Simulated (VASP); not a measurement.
# Si11N16 (a cell with a defect) (vacancy hop of Si in the basal plane) in VASP: further runs, part 2 of 2

VASP 6.6.1. Earlier steps stand in the parts before.

## Step 4: Single point, PBE

INCAR reads:

```
SYSTEM = Si11N16
PREC     = Accurate       ! precision mode
ENCUT    = 520            ! plane-wave cutoff, eV
EDIFF    = 1E-6           ! SCF threshold, eV
ISMEAR   = -1             ! smearing method
SIGMA    = 0.01           ! smearing width, eV
LREAL    = .False.        ! projectors in reciprocal space
LASPH    = .True.         ! aspherical terms in the spheres
NELM     = 120            ! most SCF steps
ALGO     = Normal         ! electronic algorithm
ISIF     = 2              ! what is computed and relaxed
LWAVE    = .False.        ! write WAVECAR
LCHARG   = .False.        ! write CHGCAR
GGA      = PE             ! functional
NBANDS   = 81             ! bands
GGA_COMPAT= .False.
```

KPOINTS reads:

```
Automatic mesh
0
Gamma
  1 1 1
  0 0 0
```

POSCAR reads:

```
Si11N16
1.0
    7.6639217100      0.0000000000      0.0000000000
   -3.8319608600      6.6371509000      0.0000000000
    0.0000000000      0.0000000000      5.8525451500
Si N
11 16
Direct
    0.2233923069      0.8249166069      0.3774328849
    0.4085018586      0.2252046130      0.1254671226
    0.8211401653      0.5987537514      0.1254662683
    0.1761942463      0.4026330033      0.3738378678
    0.5901486375      0.7684713030      0.3763434444
    0.7701138188      0.1740719802      0.1254221849
    0.2233966095      0.8248941575      0.8734702371
    0.8194122796      0.5963269571      0.6254595063
    0.1762338522      0.4026866407      0.8770331315
    0.5901330066      0.7684220348      0.8745135439
    0.7684551017      0.1734179345      0.6254499378
    0.3284705651      0.6639693848      0.3739473928
    0.6693229664      0.3344754449      0.1254611423
    0.9610268969      0.6762091246      0.3738867354
    0.2934613000      0.9649922228      0.1254349998
    0.6639007133      0.7019552622      0.1254531116
    0.3420105773      0.3155977665      0.3596821462
    0.0273017100      0.3348988193      0.1254172298
    0.7015335695      0.0317585065      0.3738431646
    0.3284764217      0.6640100649      0.8768721759
    0.6797676321      0.3383090175      0.6254994889
    0.9610120465      0.6762211780      0.8770380866
    0.3080147128      0.9435272897      0.6254566016
    0.6688263444      0.7086961063      0.6254208906
    0.3423547682      0.3160337970      0.8913361395
    0.0366041745      0.3170250355      0.6254548929
    0.7015591388      0.0317175251      0.8770334732
```

Started as:

```sh
cat potpaw_PBE.64/Si/POTCAR potpaw_PBE.64/N/POTCAR > POTCAR
mpirun -np 1 vasp_gam > vasp.out
```

Wall time 91 s (1 thread of Intel Xeon Platinum 8259CL at 2.50GHz (Skylake/Cascade Lake), shared host); peak memory 0.39 GiB.

Results (log left out):

```yaml
Free_energy: -208.3527 eV
Pressure: 2.3 GPa
Largest_force: 0.076 eV/Å
Band_gap_on_the_k_mesh: 0.07 eV
```

Forces in eV/Å, atoms in the order of the input:
```
Si   0.008 -0.007 -0.031
Si  -0.044 -0.001 -0.002
Si  -0.008  0.029 -0.001
Si   0.008 -0.007  0.006
Si   0.004 -0.003  0.009
Si   0.022 -0.020  0.001
Si   0.002 -0.004  0.030
Si  -0.015  0.074  0.000
Si   0.006 -0.007 -0.006
Si   0.005 -0.002 -0.007
Si   0.053 -0.054  0.001
N   -0.008  0.005 -0.003
N    0.002 -0.003  0.001
N    0.002 -0.003  0.004
N    0.002 -0.007  0.000
N   -0.006  0.008  0.000
N   -0.013 -0.004 -0.022
N    0.015 -0.002  0.000
N    0.004  0.007 -0.003
N   -0.006  0.003  0.004
N   -0.041 -0.014  0.000
N    0.006 -0.001 -0.004
N   -0.004  0.008 -0.002
N    0.006 -0.003  0.000
N   -0.010 -0.012  0.023
N    0.006  0.010 -0.001
N    0.002  0.009  0.003
```

Stress tensor (GPa, compression positive):
```
 0.46  0.02  0.00
 0.02 -2.39  0.01
 0.00  0.01  8.71
```

Levels at points of the mesh, in eV from the valence-band top:
| k point | band 59 | band 60 | band 61 | band 62 | band 63 | band 64 | band 65 | band 66 |
| --- | --- | --- | --- | --- | --- | --- | --- | --- |
| (0.00, 0.00, 0.00) | -0.24 | -0.22 | -0.01 | 0.00 | 0.07 | 0.30 | 4.61 | 4.89 |

Caveat: the k points lie up to 1.07 Å⁻¹ apart.

## Step 5: Single point, PBE

INCAR reads:

```
PREC     = Accurate       # precision mode
ENCUT    = 520            # plane-wave cutoff, eV
EDIFF    = 1E-6           # SCF threshold, eV
ISMEAR   = -1             # smearing method
SIGMA    = 0.01           # smearing width, eV
LREAL    = False          # projectors in reciprocal space
LASPH    = True           # aspherical terms in the spheres
NELM     = 120            # most SCF steps
ALGO     = Normal         # electronic algorithm
ISIF     = 2              # what is computed and relaxed
LWAVE    = False          # write WAVECAR
LCHARG   = True           # write CHGCAR
GGA      = PE             # functional
LELF     = True           # ELF
LVHAR    = True         
NBANDS   = 81             # bands
GGA_COMPAT= False
```

KPOINTS reads:

```
regular mesh
0
Gamma
  1 1 1
```

POSCAR reads:

```
Si11N16
1.0
    7.6639217100      0.0000000000      0.0000000000
   -3.8319608600      6.6371509000      0.0000000000
    0.0000000000      0.0000000000      5.8525451500
Si N
11 16
Direct
    0.2301173253      0.8351633229      0.3685916033
    0.4142418337      0.2413975551      0.1297112590
    0.8245197184      0.5972395475      0.1268890681
    0.1801562058      0.4132792883      0.3731494493
    0.5944169037      0.7641590611      0.3753594280
    0.7828193362      0.1719879534      0.1262443913
    0.2198583166      0.8322167272      0.8729735302
    0.5065395644      0.3990658100      0.6339069422
    0.1796550001      0.4130996931      0.8765482142
    0.5903756454      0.7658266441      0.8808208853
    0.7714730507      0.1593161005      0.6246666888
    0.3341101181      0.6769296145      0.3663959773
    0.6755582332      0.3308740502      0.1305421796
    0.9793021808      0.6656553492      0.3595408401
    0.2880195159      0.9806112740      0.1209188450
    0.6714233117      0.7055327008      0.1266090190
    0.3643964724      0.3411872103      0.3754448609
    0.0427463075      0.3206262796      0.1244494457
    0.7227107348      0.0267605789      0.3743356000
    0.3282457714      0.6766415391      0.8811434799
    0.5515925594      0.1938712890      0.6188246151
    0.9663963350      0.6584631065      0.8823421038
    0.3295292811      0.9892842726      0.6213952916
    0.6265049580      0.6653207177      0.6299276478
    0.3661782795      0.3425081084      0.8837326099
    0.0339360590      0.3270911017      0.6250791589
    0.7165735403      0.0284367499      0.8772274059
```

Started as:

```sh
cat potpaw_PBE.64/Si/POTCAR potpaw_PBE.64/N/POTCAR > POTCAR
mpirun -np 1 vasp_gam > vasp.out
```

Wall time 1.7 min (1 thread of Intel Xeon Platinum 8259CL at 2.50GHz (Skylake/Cascade Lake), shared host); peak memory 0.39 GiB.

The run converged. Its results:

```
Free energy            : -208.3986 eV
Pressure               : -1.3 GPa
Largest force          : 1.778 eV/Å
Band gap on the k mesh : 0.01 eV
```

Forces on the atoms (eV/Å):
```
Si   0.252  0.358  0.017
Si  -0.064  0.277 -0.002
Si   0.237  0.084 -0.135
Si  -0.228  0.086  0.013
Si   0.125 -0.087 -0.015
Si  -0.102 -0.031  0.025
Si   0.433  0.471  0.123
Si  -1.249 -0.981 -0.799
Si  -0.280  0.040  0.064
Si   0.223 -0.184 -0.028
Si  -0.195 -0.203  0.054
N    0.051  0.054 -0.006
N   -0.018  0.153 -0.012
N    0.253  0.339 -0.155
N    0.126  0.299  0.092
N    0.105 -0.165 -0.006
N   -0.175 -0.072  0.197
N   -0.147  0.046  0.072
N    0.019 -0.079  0.011
N    0.121  0.060  0.004
N   -0.678 -1.108  0.259
N    0.634  0.507  0.155
N    1.130  0.819  0.055
N    0.058 -0.423 -0.043
N   -0.421 -0.197  0.004
N   -0.345  0.083  0.003
N    0.135 -0.145  0.055
```

Stress tensor (GPa, compression positive):
```
-2.68 -3.08 -0.67
-3.08 -6.41 -0.15
-0.67 -0.15  5.32
```

Levels at points of the mesh, in eV from the valence-band top:
```csv
k point,band 60,band 61,band 62,band 63,band 64,band 65
"(0.00, 0.00, 0.00)",-0.49,-0.04,0.00,0.01,2.22,3.91
```

Caveat: the k points lie up to 1.07 Å⁻¹ apart.
